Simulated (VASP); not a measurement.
# Ag (Fm-3m) in VASP: a series of runs

The runs below take Ag through single point, relaxation of cell and atoms, with LDA.

Everything below comes from runs of VASP 6.6.1. Logs are shortened: lines on timing, memory, paths and dates and some standing lists are left out, and cuts for length are marked.

## 1. The cell of the first run

Symmetry: Fm-3m, No. 225, cubic system. Conventional cell: a = 3.998 Å, b = 3.998 Å, c = 3.998 Å, α = 90.00°, β = 90.00°, γ = 90.00°. Ag (site symmetry m-3m) has 12 Ag at 2.83 Å within 3.7 Å.

## 2. Single point, LDA

Input file INCAR:

```
SYSTEM = Ag
PREC = Accurate
ENCUT = 500
EDIFF = 1E-6
ISMEAR = 0
SIGMA = 0.05
LREAL = .False.
LASPH = .True.
NELM = 120
ALGO = Normal
ISIF = 2
LWAVE = .False.
LCHARG = .False.
GGA = CA
NBANDS = 12
GGA_COMPAT = .False.
```

Input file KPOINTS:

```
Automatic mesh
0
Gamma
  7 7 7
  0 0 0
```

Input file POSCAR:

```
Ag
1.0
    0.0000000000      1.9987533700      1.9987533700
    1.9987533700      0.0000000000      1.9987533700
    1.9987533700      1.9987533700      0.0000000000
Ag
1
Direct
    0.0000000000      0.0000000000      0.0000000000
```

Potentials or basis: VASP PAW LDA potentials, release 64 (Ag).

Command:

```sh
> cat potpaw_LDA.64/Ag/POTCAR > POTCAR
> mpirun -np 1 vasp_std > vasp.out
```

OUTCAR:

```text
SYSTEM = Ag
   PREC = Accurate
   ENCUT = 500
   EDIFF = 1E-6
   ISMEAR = 0
   LREAL = .False.
   LASPH = .True.
   NELM = 120
   ISIF = 2
   GGA = CA

 ion  position               nearest neighbor table
   1  0.000  0.000  0.000-

  LATTYP: Found a face centered cubic cell.
 ALAT       =     3.9975067400

  Lattice vectors:

 A1 = (   0.0000000000,   1.9987533700,   1.9987533700)
 A2 = (   1.9987533700,   0.0000000000,   1.9987533700)
 A3 = (   1.9987533700,   1.9987533700,   0.0000000000)

Analysis of symmetry for initial positions (statically):
=====================================================================
 Subroutine PRICEL returns:
 Original cell was already a primitive cell.

 Routine SETGRP: Setting up the symmetry group for a
 face centered cubic supercell.

 Subroutine GETGRP returns: Found 48 space group operations
 (whereof 48 operations were pure point group operations)
 out of a pool of 48 trial point group operations.

The static configuration has the point symmetry O_h .

Analysis of symmetry for dynamics (positions and initial velocities):
=====================================================================
 Subroutine PRICEL returns:
 Original cell was already a primitive cell.

 Routine SETGRP: Setting up the symmetry group for a
 face centered cubic supercell.

 Subroutine GETGRP returns: Found 48 space group operations
 (whereof 48 operations were pure point group operations)
 out of a pool of 48 trial point group operations.

The dynamic configuration has the point symmetry O_h .

 Subroutine INISYM returns: Found 48 space group operations
 (whereof 48 operations are pure point group operations),
 and found     1 'primitive' translations

----------------------------------------------------------------------------------------

                                     Primitive cell

  volume of cell :      15.9701

  direct lattice vectors                    reciprocal lattice vectors
     0.000000000  1.998753370  1.998753370    -0.250155926  0.250155926  0.250155926
     1.998753370  0.000000000  1.998753370     0.250155926 -0.250155926  0.250155926
     1.998753370  1.998753370  0.000000000     0.250155926  0.250155926 -0.250155926

  length of vectors
     2.826664124  2.826664124  2.826664124     0.433282774  0.433282774  0.433282774

  position of ions in fractional coordinates (direct lattice)
     0.000000000  0.000000000  0.000000000

  ion indices of the primitive-cell ions
   primitive index   ion index
                 1           1

[... 75 lines left out ...]
   TEBEG  =    0.0;   TEEND  =   0.0 temperature during run
   PSTRESS=    0.0 pullay stress
   NELECT =      11.0000    total number of electrons
   NUPDOWN=      -1.0000    fix difference up-down
   EMIN   =  10.00;   EMAX   =-10.00  energy-range for DOS
   EFERMI =   0.00;   METHOD = LEGACY
   ISMEAR =     0;   SIGMA  =   0.05  broadening in eV -4-tet -1-fermi 0-gaus
   EFERMI_NEDOS =   21; number of points for ismear=-14 and -15
   IALGO  =     38    algorithm
   IMIX   =      4    mixing-type and parameters
     AMIX     =   0.40;   BMIX     =  1.00
     AMIX_MAG =   1.60;   BMIX_MAG =  1.00
  volume/ion in A,a.u.               =      15.97       107.77
  Fermi-wavevector in a.u.,A,eV,Ry     =   1.445783  2.732134 28.440111  2.090289
  Thomas-Fermi vector in A             =   2.563926
   LORBIT       =      0    0 simple, 1 ext, 2 COOP (PROOUT), +10 PAW based schemes
   GGA     = CA    functional components
   LHFCALC =     F    Hartree Fock is set to
   AEXX    =    0.0000 exact exchange contribution
   IVDW    =     0    specifies the selected vdW correction
   LEPSILON=     F    determine dielectric tensor
   LRPA    =     F    only Hartree local field effects (RPA)
 non-spin polarized calculation
 Gauss-broadening in eV      SIGMA  =   0.05
  energy-cutoff  :      500.00
  volume of cell :       15.97
 maximum number of plane-waves:       415
 NGX is ok and might be reduce to    24

 number of electron      11.0000002 magnetization

 Free energy of the ion-electron system (eV)
  ---------------------------------------------------
  ext. energy  EPLUGINS =         0.00000000
  ---------------------------------------------------
  free energy    TOTEN  =        -3.83572157 eV

  energy without entropy =       -3.83523891  energy(sigma->0) =       -3.83548024

 E-fermi :   9.3929     XC(G=0): -12.9713

 val. band max:        8.4289252276   @ k =   0.4286   0.2857   0.0000
 cond. band min:       9.4003784961   @ k =   0.4286   0.4286   0.0000
 fundamental gap:      0.9714532685
 Fermi energy:         9.3929387289

 k-point     1 :       0.0000    0.0000    0.0000
  band No.  band energies     occupation
      1       0.7803      2.00000
      2       4.0829      2.00000
      3       4.0829      2.00000
      4       4.0829      2.00000
      5       5.2649      2.00000
      6       5.2649      2.00000
      7      25.2466      0.00000
      8      29.1393      0.00000
      9      29.1393      0.00000
     10      29.1393      0.00000
     11      34.3270      0.00000
     12      35.7762      0.00000
[... 271 lines left out ...]
 k-point    20 :      -0.2857    0.4286    0.1429
  band No.  band energies     occupation
      1       3.0550      2.00000
      2       3.4649      2.00000
      3       4.1394      2.00000
      4       5.2858      2.00000
      5       6.2340      2.00000
      6      14.1033      0.00000
      7      14.7543      0.00000
      8      16.8636      0.00000
      9      19.8858      0.00000
     10      29.7961      0.00000
     11      33.8574      0.00000
     12      35.6482      0.00000

------------------------ aborting loop because EDIFF is reached ----------------------------------------

  FORCE on cell =-STRESS in cart. coord.  units (eV):
  Direction    XX          YY          ZZ          XY          YZ          ZX
  --------------------------------------------------------------------------------------
  -------------------------------------------------------------------------------------
  Total        0.0186978      0.0186978      0.0186978      0.0000000      0.0000000      0.0000000
  in kB        1.8758338      1.8758338      1.8758338      0.0000000      0.0000000      0.0000000
  external PRESSURE =       1.8758338 kB  Pullay stress =       0.0000000 kB

 VOLUME and BASIS-vectors are now :
 -----------------------------------------------------------------------------
  energy-cutoff  :      500.00
  volume of cell :       15.97
      direct lattice vectors                 reciprocal lattice vectors
     0.000000000  1.998753370  1.998753370    -0.250155926  0.250155926  0.250155926
     1.998753370  0.000000000  1.998753370     0.250155926 -0.250155926  0.250155926
     1.998753370  1.998753370  0.000000000     0.250155926  0.250155926 -0.250155926

 POSITION                                       TOTAL-FORCE (eV/Angst)
 -----------------------------------------------------------------------------------
      0.00000      0.00000      0.00000         0.000000     -0.000000      0.000000
 -----------------------------------------------------------------------------------
    total drift:                               -0.000000     -0.000000     -0.000000

  FREE ENERGIE OF THE ION-ELECTRON SYSTEM (eV)
  ---------------------------------------------------
  free  energy   TOTEN  =        -3.8357215652 eV

  energy  without entropy=       -3.8352389101  energy(sigma->0) =       -3.83548024
```

OSZICAR:

```text
N       E                     dE             d eps       ncg     rms          rms(c)
DAV:   1     0.517599137815E+02    0.51760E+02   -0.54353E+03   488   0.814E+02
DAV:   2    -0.340517160470E+01   -0.55165E+02   -0.52537E+02   552   0.192E+02
DAV:   3    -0.416246177127E+01   -0.75729E+00   -0.75713E+00   564   0.241E+01
DAV:   4    -0.416469004301E+01   -0.22283E-02   -0.22282E-02   560   0.136E+00
DAV:   5    -0.416470646496E+01   -0.16422E-04   -0.16421E-04   580   0.105E-01    0.646E+00
DAV:   6    -0.385461779802E+01    0.31009E+00   -0.11779E+00   524   0.970E+00    0.391E+00
DAV:   7    -0.384079306633E+01    0.13825E-01   -0.13033E-02   556   0.104E+00    0.213E+00
DAV:   8    -0.383570955369E+01    0.50835E-02   -0.97329E-04   524   0.267E-01    0.104E-01
DAV:   9    -0.383572294145E+01   -0.13388E-04   -0.64868E-06   560   0.198E-02    0.191E-02
DAV:  10    -0.383572159174E+01    0.13497E-05   -0.20260E-06   504   0.107E-02    0.390E-03
DAV:  11    -0.383572156516E+01    0.26580E-07   -0.44044E-08   292   0.171E-03
   1 F= -.38357216E+01 E0= -.38354802E+01  d E =-.482655E-03
```

stdout:

```text
POSCAR found type information on POSCAR Ag
 POSCAR found :  1 types and       1 ions
 scaLAPACK will be used
 LDA part: xc-table for (Slater(with rela. corr.)+CA(PZ))
 , standard interpolation
 POSCAR, INCAR and KPOINTS ok, starting setup
 FFT: planning ... GRIDC
 FFT: planning ... GRID_SOFT
 FFT: planning ... GRID
 WAVECAR not read
 entering main loop
```

Wall time 3.5 s (1 thread of AMD EPYC 7R13 (Zen 3), shared host); peak memory 0.09 GiB.

Results:

| Item | Value |
| --- | --- |
| Free energy | -3.8357 eV |
| Pressure | 0.2 GPa |
| Band gap on the k mesh | zero (an odd number of electrons rules out a gap without spin polarisation) |

Caveat: the k points lie up to 0.39 Å⁻¹ apart, too coarse for converged energies and pressures of a metal.

## 3. Relaxation of cell and atoms, LDA

This run uses another cell than the first one, of 17.05 Å³/atom.

Input file INCAR:

```
ALGO = Normal ; EDIFF = 1E-7
EDIFFG = -0.01 ; ENCUT = 500
GGA = CA ; GGA_COMPAT = False
IBRION = 2 ; ISIF = 3
ISMEAR = 0 ; LASPH = True
LCHARG = False ; LREAL = False
LWAVE = False ; NELM = 120
NELMIN = 4 ; NSW = 80
PREC = Accurate ; SIGMA = 0.05
```

Input file KPOINTS:

```
k-points
0
Gamma
  7 7 7
```

Input file POSCAR:

```
Ag
1.0
    0.0000000000      2.0427500000      2.0427500000
    2.0427500000      0.0000000000      2.0427500000
    2.0427500000      2.0427500000      0.0000000000
Ag
1
Direct
    0.0000000000      0.0000000000      0.0000000000
```

Potentials or basis: VASP PAW LDA potentials, release 64 (Ag).

Command:

```sh
> cat potpaw_LDA.64/Ag/POTCAR > POTCAR
> mpirun -np 1 vasp_std > vasp.out
```

Run time: 6.4 s. Hardware: 1 thread of AMD EPYC 7R13 (Zen 3), shared host; peak memory 0.11 GiB.

The run converged. Its results:

```yaml
Free_energy: -3.8362 eV
Relaxed_volume: 15.99 Å³/atom
Relaxed_cell: a = 2.828 Å, b = 2.828 Å, c = 2.828 Å, α = 60.00°, β = 60.00°, γ = 60.00°
Space_group_after_relaxing_to_0.1_Å: Fm-3m (No. 225)
Energy_gained_by_relaxing: 26.7 meV/atom
Ionic_steps: 3
Pressure_after_relaxing: -0.1 GPa
Band_gap_on_the_k_mesh: zero (an odd number of electrons rules out a gap without spin polarisation)
```

Step by step:
```tsv
step	energy change (eV)	largest force (eV/Å)	pressure (GPa)	volume (Å³)
1	0.0000	0.0000	-7.49	17.05
2	-0.0055	0.0000	8.68	15.16
3	-0.0267	0.0000	-0.07	15.99
```

Final structure:
```
Ag
1.0
     0.00000    1.99976    1.99976
     1.99976    0.00000    1.99976
     1.99976    1.99976    0.00000
Ag
1
Direct
  0.00000 0.00000 0.00000
```

Levels at points of the mesh, in eV from the Fermi level:
```csv
k point,band 2,band 3,band 4,band 5,band 6,band 7,band 8,band 9
"(0.00, 0.00, 0.00)",-5.31,-5.31,-5.31,-4.13,-4.13,15.85,19.73,19.73
```

Caveat: the k points lie up to 0.39 Å⁻¹ apart in the final cell, too coarse for converged energies and pressures of a metal. LDA usually gives volumes a few per cent too small.

The gap in the log of VASP goes by the Fermi energy; the results here count the filled bands.